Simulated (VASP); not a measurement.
# Ti (Imm2) in VASP: further runs

The runs below take Ti through single point, with r2SCAN.

Everything below comes from runs of VASP 6.6.1. Logs are shortened: lines on timing, memory, paths and dates and some standing lists are left out, and cuts for length are marked.

### 1 The cell of the first run

It takes space group Imm2 (No. 44, orthorhombic). The conventional cell has a = 5.742 Å, b = 8.120 Å, c = 5.742 Å, α = 90.00°, β = 90.00°, γ = 90.00°. Within 3.5 Å of Ti (site symmetry mm2) lie 12 Ti at 2.66 to 3.08 Å. Ti (site symmetry 1) has 12 Ti at 2.77 to 2.98 Å within 3.7 Å. Ti (site symmetry mm2) has 12 Ti at 2.66 to 3.08 Å within 3.5 Å. Ti (site symmetry mm2) has 12 Ti at 2.87 to 2.88 Å within 3.8 Å. Within 4.3 Å of Ti (site symmetry mm2) lie 18 Ti at 2.87 to 4.21 Å.

### 2 Single point, r2SCAN (atom 1 (Ti) moved +0.210 Å along Cartesian [1 1 0])

File POSCAR:

```
Ti
1.0
    4.0600000000     -4.0600000000      0.0000000000
    4.0600000000      0.0000000000      4.0600000000
    0.0000000000     -4.0600000000      4.0600000000
Ti
8
Direct
    0.5000000000      0.0365744887     -0.0365744887
    0.5000000000      0.0000000000      0.5000000000
    0.5000000000      0.5000000000      0.0000000000
    0.5000000000      0.5000000000      0.5000000000
    0.0000000000      0.0000000000      0.0000000000
    0.0000000000      0.0000000000      0.5000000000
    0.0000000000      0.5000000000      0.0000000000
    0.0000000000      0.5000000000      0.5000000000
```

File INCAR.step1:

```
SYSTEM = Ti
  PREC = Accurate
  ENCUT = 550
  ISMEAR = 0
  SIGMA = 0.15
  LREAL = .False.
  LASPH = .True.
  NELM = 120
  NBANDS = 58
  GGA = PE
  ALGO = Normal
  EDIFF = 1E-5
  LWAVE = .True.
  LCHARG = .False.
  GGA_COMPAT = .False.
  KPAR = 4
```

File INCAR.step2:

```
SYSTEM = Ti
  PREC = Accurate
  ENCUT = 550
  EDIFF = 1E-6
  ISMEAR = 0
  SIGMA = 0.15
  LREAL = .False.
  LASPH = .True.
  NELM = 120
  ALGO = Normal
  ISIF = 2
  LWAVE = .False.
  LCHARG = .True.
  METAGGA = R2SCAN
  LMIXTAU = .True.
  LVHAR = .True.
  NBANDS = 58
  ISTART = 1
  GGA_COMPAT = .False.
  KPAR = 4
```

File KPOINTS:

```
Automatic mesh
0
Gamma
  10 10 10
  0 0 0
```

Potentials or basis: VASP PAW PBE potentials, release 64 (Ti_sv).

Command:

```bash
$ cat potpaw_PBE.64/Ti_sv/POTCAR > POTCAR
$ cp INCAR.step1 INCAR
$ mpirun -np 4 vasp_std > vasp.out
$ cp INCAR.step2 INCAR
$ mpirun -np 4 vasp_std > vasp.out
```

OUTCAR:

```text
SYSTEM = Ti
   PREC = Accurate
   ENCUT = 550
   EDIFF = 1E-6
   ISMEAR = 0
   LREAL = .False.
   LASPH = .True.
   NELM = 120
   ISIF = 2
   METAGGA = R2SCAN
   ISTART = 1

 ion  position               nearest neighbor table
   1  0.500  0.037  0.963-   4 2.66   3 2.77   2 2.77   6 2.77   7 2.77   5 2.88   5 2.88
   2  0.500  0.000  0.500-   1 2.77   4 2.87   6 2.87   3 2.87   5 2.87   3 2.87   4 2.87   8 2.87
                             5 2.87   6 2.87   8 2.87
   3  0.500  0.500  0.000-   1 2.77   4 2.87   7 2.87   2 2.87   4 2.87   8 2.87   2 2.87   5 2.87
                             5 2.87   7 2.87   8 2.87
   4  0.500  0.500  0.500-   1 2.66   2 2.87   3 2.87   8 2.87   3 2.87   7 2.87   2 2.87   6 2.87
                             6 2.87   7 2.87   8 2.87
   5  0.000  0.000  0.000-   6 2.87   7 2.87   2 2.87   6 2.87   8 2.87   3 2.87   7 2.87   8 2.87
                             2 2.87   3 2.87   1 2.88   1 2.88
   6  0.000  0.000  0.500-   1 2.77   5 2.87   8 2.87   5 2.87   7 2.87   4 2.87   7 2.87   8 2.87
                             2 2.87   2 2.87   4 2.87
   7  0.000  0.500  0.000-   1 2.77   3 2.87   5 2.87   8 2.87   4 2.87   6 2.87   8 2.87   5 2.87
                             6 2.87   3 2.87   4 2.87
   8  0.000  0.500  0.500-   4 2.87   6 2.87   7 2.87   3 2.87   5 2.87   7 2.87   2 2.87   5 2.87
                             6 2.87   2 2.87   3 2.87   4 2.87

  LATTYP: Found a face centered cubic cell.
 ALAT       =     8.1200000000

  Lattice vectors:

 A1 = (   4.0600000000,  -4.0600000000,   0.0000000000)
 A2 = (   4.0600000000,   0.0000000000,   4.0600000000)
 A3 = (   0.0000000000,  -4.0600000000,   4.0600000000)

Analysis of symmetry for initial positions (statically):
=====================================================================
 Subroutine PRICEL returns:
 Original cell was already a primitive cell.

 Routine SETGRP: Setting up the symmetry group for a
 face centered cubic supercell.

 Subroutine GETGRP returns: Found  4 space group operations
 (whereof  4 operations were pure point group operations)
 out of a pool of 48 trial point group operations.

The static configuration has the point symmetry C_2v.

Analysis of symmetry for dynamics (positions and initial velocities):
=====================================================================
 Subroutine PRICEL returns:
 Original cell was already a primitive cell.

 Routine SETGRP: Setting up the symmetry group for a
 face centered cubic supercell.

 Subroutine GETGRP returns: Found  4 space group operations
 (whereof  4 operations were pure point group operations)
 out of a pool of 48 trial point group operations.

The dynamic configuration has the point symmetry C_2v.

 Subroutine INISYM returns: Found  4 space group operations
 (whereof  4 operations are pure point group operations),
 and found     1 'primitive' translations

----------------------------------------------------------------------------------------

                                     Primitive cell

  volume of cell :     133.8468

  direct lattice vectors                    reciprocal lattice vectors
     4.060000000 -4.060000000  0.000000000     0.123152709 -0.123152709 -0.123152709
     4.060000000  0.000000000  4.060000000     0.123152709  0.123152709  0.123152709
     0.000000000 -4.060000000  4.060000000    -0.123152709 -0.123152709  0.123152709

  length of vectors
     5.741707063  5.741707063  5.741707063     0.213306750  0.213306750  0.213306750

  position of ions in fractional coordinates (direct lattice)
     0.500000000  0.036574489  0.963425511
     0.500000000  0.000000000  0.500000000
     0.500000000  0.500000000  0.000000000
     0.500000000  0.500000000  0.500000000
     0.000000000  0.000000000  0.000000000
     0.000000000  0.000000000  0.500000000
     0.000000000  0.500000000  0.000000000
     0.000000000  0.500000000  0.500000000

  ion indices of the primitive-cell ions
   primitive index   ion index
                 1           1
                 2           2
                 3           3
                 4           4
                 5           5
                 6           6
                 7           7
                 8           8

----------------------------------------------------------------------------------------

 KPOINTS: Automatic mesh

Automatic generation of k-mesh.
 Grid dimensions read from file:
 generate k-points for:   10   10   10

 Generating k-lattice:

  Cartesian coordinates                     Fractional coordinates (reciprocal lattice)
     0.012315271 -0.012315271 -0.012315271     0.100000000  0.000000000  0.000000000
     0.012315271  0.012315271  0.012315271     0.000000000  0.100000000  0.000000000
    -0.012315271 -0.012315271  0.012315271     0.000000000  0.000000000  0.100000000

  Length of vectors
     0.021330675  0.021330675  0.021330675

  Shift w.r.t. Gamma in fractional coordinates (k-lattice)
     0.000000000  0.000000000  0.000000000

 Subroutine IBZKPT returns following result:
 ===========================================

 Found    171 irreducible k-points:

 Following reciprocal coordinates:
            Coordinates               Weight
  0.000000  0.000000  0.000000      1.000000
  0.100000  0.000000  0.000000      4.000000
  0.000000  0.100000  0.000000      4.000000
  0.200000  0.000000  0.000000      4.000000
  0.000000  0.200000  0.000000      4.000000
  0.300000  0.000000  0.000000      4.000000
[... 16 lines left out ...]
  0.000000  0.400000  0.100000      4.000000
  0.100000  0.000000  0.400000      8.000000
 [... further k-points ...]
   k-points           NKPTS =    171   k-points in BZ     NKDIM =    171   number of bands    NBANDS=     58
   number of dos      NEDOS =    301   number of ions     NIONS =      8
   total plane-waves  NPLWV = 110592
   dimension x,y,z NGX =    48 NGY =   48 NGZ =   48
   dimension x,y,z NGXF=    96 NGYF=   96 NGZF=   96
   ions per type =               8
   NGX,Y,Z   is equivalent  to a cutoff of  13.90, 13.90, 13.90 a.u.
   NGXF,Y,Z  is equivalent  to a cutoff of  27.80, 27.80, 27.80 a.u.
 SYSTEM =  Ti
   PREC   = accura    normal or accurate (medium, high low for compatibility)
   ISTART =      1    job   : 0-new  1-cont  2-samecut
   ICHARG =      0    charge: 1-file 2-atom 10-const
   ISPIN  =      1    spin polarized calculation?
   LNONCOLLINEAR =      F non collinear calculations
   LSORBIT =      F    spin-orbit coupling
   LASPH  =      T    aspherical Exc in radial PAW
   ENCUT  =  550.0 eV  40.42 Ry    6.36 a.u.  10.98 10.98 10.98*2*pi/ulx,y,z
   NELM   =    120;   NELMIN=  2; NELMDL=  0     # of ELM steps
   EDIFF  = 0.1E-05   stopping-criterion for ELM
   LREAL  =      F    real-space projection
   EDIFFG = 0.1E-04   stopping-criterion for IOM
   NSW    =      0    number of steps for IOM
   IBRION =     -1    ionic relax: 0-MD 1-quasi-New 2-CG
   NFREE  =      0    steps in history (QN), initial steepest desc. (CG)
   ISIF   =      2    stress and relaxation
   ISYM   =      2    0-nonsym 1-usesym 2-fastsym
   POTIM  = 0.5000    time-step for ionic-motion
   TEBEG  =    0.0;   TEEND  =   0.0 temperature during run
   PSTRESS=    0.0 pullay stress
   NELECT =      96.0000    total number of electrons
   NUPDOWN=      -1.0000    fix difference up-down
   EMIN   =  10.00;   EMAX   =-10.00  energy-range for DOS
   EFERMI =   0.00;   METHOD = LEGACY
   ISMEAR =     0;   SIGMA  =   0.15  broadening in eV -4-tet -1-fermi 0-gaus
   EFERMI_NEDOS =   21; number of points for ismear=-14 and -15
   IALGO  =     38    algorithm
   IMIX   =      4    mixing-type and parameters
     AMIX     =   0.40;   BMIX     =  1.00
     AMIX_MAG =   1.60;   BMIX_MAG =  1.00
  volume/ion in A,a.u.               =      16.73       112.91
  Fermi-wavevector in a.u.,A,eV,Ry     =   1.465421  2.769245 29.217967  2.147460
  Thomas-Fermi vector in A             =   2.581280
   LORBIT       =      0    0 simple, 1 ext, 2 COOP (PROOUT), +10 PAW based schemes
   METAGGA = R2SCAN    functional components
   LHFCALC =     F    Hartree Fock is set to
   AEXX    =    0.0000 exact exchange contribution
   IVDW    =     0    specifies the selected vdW correction
   LEPSILON=     F    determine dielectric tensor
   LRPA    =     F    only Hartree local field effects (RPA)
 non-spin polarized calculation
 Gauss-broadening in eV      SIGMA  =   0.15
  energy-cutoff  :      550.00
  volume of cell :      133.85
 maximum number of plane-waves:      3948
 NGX is ok and might be reduce to    48

 number of electron      96.0000012 magnetization

 Free energy of the ion-electron system (eV)
  ---------------------------------------------------
  ext. energy  EPLUGINS =         0.00000000
  ---------------------------------------------------
  free energy    TOTEN  =      -102.91514368 eV

  energy without entropy =     -102.78235369  energy(sigma->0) =     -102.84874868

 E-fermi :   8.6433     XC(G=0): -12.6008

 val. band max:        8.6427132552   @ k =   0.3000   0.0000   0.5000
 cond. band min:       8.6443096823   @ k =  -0.4000   0.3000   0.1000
 fundamental gap:      0.0015964271
 Fermi energy:         8.6432908025

 k-point     1 :       0.0000    0.0000    0.0000
  band No.  band energies     occupation
      1     -50.3368      2.00000
      2     -50.1916      2.00000
      3     -50.1915      2.00000
      4     -50.1851      2.00000
      5     -50.1710      2.00000
      6     -50.1432      2.00000
[... 50 lines left out ...]
     57       9.6951      0.00000
     58       9.7852      0.00000

 k-point     2 :       0.1000    0.0000    0.0000
  band No.  band energies     occupation
      1     -50.3332      2.00000
      2     -50.1934      2.00000
      3     -50.1907      2.00000
      4     -50.1850      2.00000
      5     -50.1707      2.00000
      6     -50.1445      2.00000
[... 50 lines left out ...]
     57       9.7249      0.00000
     58       9.8115      0.00000
[... 1279 lines left out ...]
     57       9.9809      0.00000
     58      10.0271      0.00000

 k-point    24 :       0.1000    0.0000    0.4000
  band No.  band energies     occupation
      1     -50.2909      2.00000
      2     -50.2289      2.00000
      3     -50.1804      2.00000
      4     -50.1763      2.00000
      5     -50.1668      2.00000
      6     -50.1596      2.00000
[... 50 lines left out ...]
     57       9.9673      0.00000
     58      10.0308      0.00000

 [... further k-points ...]

------------------------ aborting loop because EDIFF is reached ----------------------------------------

  FORCE on cell =-STRESS in cart. coord.  units (eV):
  Direction    XX          YY          ZZ          XY          YZ          ZX
  --------------------------------------------------------------------------------------
  -------------------------------------------------------------------------------------
  Total        4.4444967      4.4444967      4.2545439      0.3103025      0.0000000      0.0000000
  in kB       53.2016463     53.2016463     50.9278674      3.7143918      0.0000000      0.0000000
  external PRESSURE =      52.4437200 kB  Pullay stress =       0.0000000 kB

 VOLUME and BASIS-vectors are now :
 -----------------------------------------------------------------------------
  energy-cutoff  :      550.00
  volume of cell :      133.85
      direct lattice vectors                 reciprocal lattice vectors
     4.060000000 -4.060000000  0.000000000     0.123152709 -0.123152709 -0.123152709
     4.060000000  0.000000000  4.060000000     0.123152709  0.123152709  0.123152709
     0.000000000 -4.060000000  4.060000000    -0.123152709 -0.123152709  0.123152709

 POSITION                                       TOTAL-FORCE (eV/Angst)
 -----------------------------------------------------------------------------------
      2.17849     -5.94151      4.06000        -0.794413     -0.794413     -0.000000
      2.03000     -4.06000      2.03000         0.069297      0.201363     -0.130024
      4.06000     -2.03000      2.03000         0.201363      0.069297      0.130024
      4.06000     -4.06000      4.06000         0.366604      0.366604     -0.000000
      0.00000      0.00000      0.00000         0.073103      0.073103     -0.000000
      0.00000     -2.03000      2.03000         0.201363      0.069297     -0.130024
      2.03000      0.00000      2.03000         0.069297      0.201363      0.130024
      2.03000     -2.03000      4.06000        -0.186614     -0.186614     -0.000000
 -----------------------------------------------------------------------------------
    total drift:                               -0.000199     -0.000199     -0.000000

  FREE ENERGIE OF THE ION-ELECTRON SYSTEM (eV)
  ---------------------------------------------------
  free  energy   TOTEN  =      -102.9151436777 eV

  energy  without entropy=     -102.7823536895  energy(sigma->0) =     -102.84874868
```

It took 22 min on 4 MPI ranks of Intel Xeon 6975P-C (Granite Rapids), shared host; peak memory 1 GiB.

What came out:

* Free energy: -102.9151 eV
* Pressure: 5.2 GPa
* Largest force: 1.123 eV/Å
* Band gap on the k mesh: zero (bands 48 and 49 overlap by 1.32 eV)

Forces on the atoms (eV/Å):
```
Ti  -0.794 -0.794  0.000
Ti   0.069  0.201 -0.130
Ti   0.201  0.069  0.130
Ti   0.367  0.367  0.000
Ti   0.073  0.073  0.000
Ti   0.201  0.069 -0.130
Ti   0.069  0.201  0.130
Ti  -0.187 -0.187  0.000
```

Caveat: the cell differs from its parent crystal (atom 1 (Ti) moved +0.210 Å along Cartesian [1 1 0]); the cell stands under pressure; the PAW data sets were made with another functional, which shifts forces and pressure a little.

### 3 Single point, r2SCAN (atom 1 (Ti) moved +0.150 Å along Cartesian [1 1 0])

Edit POSCAR of step 2 so:

```diff
@@ -8,3 +8,3 @@
 Direct
-    0.5000000000      0.0365744887     -0.0365744887
+    0.5000000000      0.0261246348     -0.0261246348
     0.5000000000      0.0000000000      0.5000000000
```

File INCAR.step1:

```
ALGO = Normal
EDIFF = 1E-5
ENCUT = 550
GGA = PE
GGA_COMPAT = False
ISMEAR = 0
KPAR = 4
LASPH = True
LCHARG = False
LREAL = False
LWAVE = True
NBANDS = 58
NELM = 120
PREC = Accurate
SIGMA = 0.15
```

File INCAR.step2:

```
ALGO = Normal
EDIFF = 1E-6
ENCUT = 550
GGA_COMPAT = False
ISIF = 2
ISMEAR = 0
ISTART = 1
KPAR = 4
LASPH = True
LCHARG = True
LMIXTAU = True
LREAL = False
LVHAR = True
LWAVE = False
METAGGA = R2SCAN
NBANDS = 58
NELM = 120
PREC = Accurate
SIGMA = 0.15
```

File KPOINTS:

```
k-points
0
Gamma
  10 10 10
```

Potentials or basis: VASP PAW PBE potentials, release 64 (Ti_sv).

Command:

```bash
$ cat potpaw_PBE.64/Ti_sv/POTCAR > POTCAR
$ cp INCAR.step1 INCAR
$ mpirun -np 4 vasp_std > vasp.out
$ cp INCAR.step2 INCAR
$ mpirun -np 4 vasp_std > vasp.out
```

Run time: 61 min. Hardware: 4 MPI ranks of Oxide Virtual Turin-like, shared host; peak memory 1 GiB.

Results (log left out):

* Free energy: -102.9706 eV
* Pressure: 5.1 GPa
* Largest force: 0.738 eV/Å
* Band gap on the k mesh: zero (bands 48 and 49 overlap by 1.34 eV)

Forces on the atoms (eV/Å):
```
Ti  -0.522 -0.522  0.000
Ti   0.041  0.140 -0.082
Ti   0.140  0.041  0.082
Ti   0.236  0.236  0.000
Ti   0.059  0.059  0.000
Ti   0.140  0.041 -0.082
Ti   0.041  0.140  0.082
Ti  -0.136 -0.136  0.000
```

Stress tensor (GPa, compression positive):
```
5.15 0.20 0.00
0.20 5.15 0.00
0.00 0.00 5.03
```

Levels at points of the mesh, in eV from the Fermi level:
```tsv
k point	band 43	band 44	band 45	band 46	band 47	band 48	band 49	band 50	band 51	band 52
(0.00, 0.00, 0.00)	-1.88	0.50	0.53	0.55	0.55	0.91	0.92	0.92	0.93	0.94
(0.50, 0.00, 0.00)	-1.11	-1.11	-1.06	-1.02	0.08	0.09	0.38	0.39	0.46	0.47
(0.00, 0.50, 0.00)	-1.11	-1.10	-1.07	-1.04	-0.04	0.16	0.38	0.42	0.46	0.47
(0.50, 0.50, 0.00)	-0.50	-0.49	-0.42	-0.42	-0.40	-0.39	-0.35	-0.26	0.00	0.02
(0.00, 0.50, 0.50)	-0.50	-0.45	-0.44	-0.43	-0.40	-0.38	-0.37	-0.21	-0.04	0.04
```

Caveat: the cell differs from its parent crystal (atom 1 (Ti) moved +0.150 Å along Cartesian [1 1 0]); the cell stands under pressure; the PAW data sets were made with another functional, which shifts forces and pressure a little.
